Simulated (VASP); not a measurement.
# Ge: single point with PBEsol

Ge:

```
Ge
1.0
     3.99697    0.00000    0.00000
    -1.99848    3.40955    0.00000
     0.00000    0.00000    6.59637
Ge
4
Direct
  0.66667 0.33333 0.06291
  0.33333 0.66667 0.56291
  0.66667 0.33333 0.43709
  0.33333 0.66667 0.93709
```

This cell differs from its parent crystal: strain -0.0150 x Voigt [0, 1, 0, 0, 0, 0].

| Quantity | Value |
| --- | --- |
| Program | VASP 6.6.1 |
| Task | single point |
| Functional | PBEsol |
| Potentials or basis | VASP PAW PBE potentials, release 64 (Ge_d) |
| Cutoff | 520 eV |
| k mesh | 12 × 12 × 8 |
| Occupations | gaussian, width 0.15 eV |
| Spin | no spin polarisation |

| Property | Result |
| --- | --- |
| Pressure | 1.0 GPa |
| Largest force | 0.144 eV/Å |
| Band gap on the k mesh | zero (bands 28 and 29 overlap by 0.03 eV) |

Forces in eV/Å, atoms in the order of the input:
```
Ge   0.000  0.122  0.076
Ge   0.000 -0.122  0.076
Ge   0.000  0.122 -0.076
Ge   0.000 -0.122 -0.076
```

Stress tensor (GPa, compression positive):
```
0.37 0.00 0.00
0.00 2.56 0.00
0.00 0.00 0.07
```

Levels at points of the mesh, in eV from the Fermi level:
| k point | band 25 | band 26 | band 27 | band 28 | band 29 | band 30 | band 31 | band 32 |
| --- | --- | --- | --- | --- | --- | --- | --- | --- |
| (0.00, 0.00, 0.00) | -1.50 | -0.23 | -0.09 | 0.02 | 0.04 | 0.09 | 2.15 | 2.31 |
| (0.50, 0.00, 0.00) | -4.75 | -3.13 | -2.94 | -1.50 | 0.47 | 1.63 | 3.42 | 3.70 |
| (0.00, 0.50, 0.00) | -4.71 | -3.25 | -2.95 | -1.63 | 0.32 | 1.46 | 3.40 | 3.58 |
| (0.00, 0.00, 0.50) | -0.93 | -0.93 | -0.88 | -0.88 | 0.68 | 0.68 | 3.25 | 3.25 |
| (0.50, 0.00, 0.50) | -2.69 | -2.69 | -2.46 | -2.46 | 0.44 | 0.44 | 1.98 | 1.98 |
| (0.00, 0.50, 0.50) | -2.66 | -2.66 | -2.59 | -2.59 | 0.34 | 0.34 | 1.95 | 1.95 |

It took 5.4 min on 1 thread of Intel(R) Xeon(R) Platinum 8488C (Sapphire Rapids) (shared host), peak memory 0.55 GiB.

Caveat: the cell differs from its parent crystal (strain -0.0150 x Voigt [0, 1, 0, 0, 0, 0]); semilocal functionals underestimate gaps, and a narrow one can read as zero; the PAW data sets were made with another functional, which shifts forces and pressure a little.
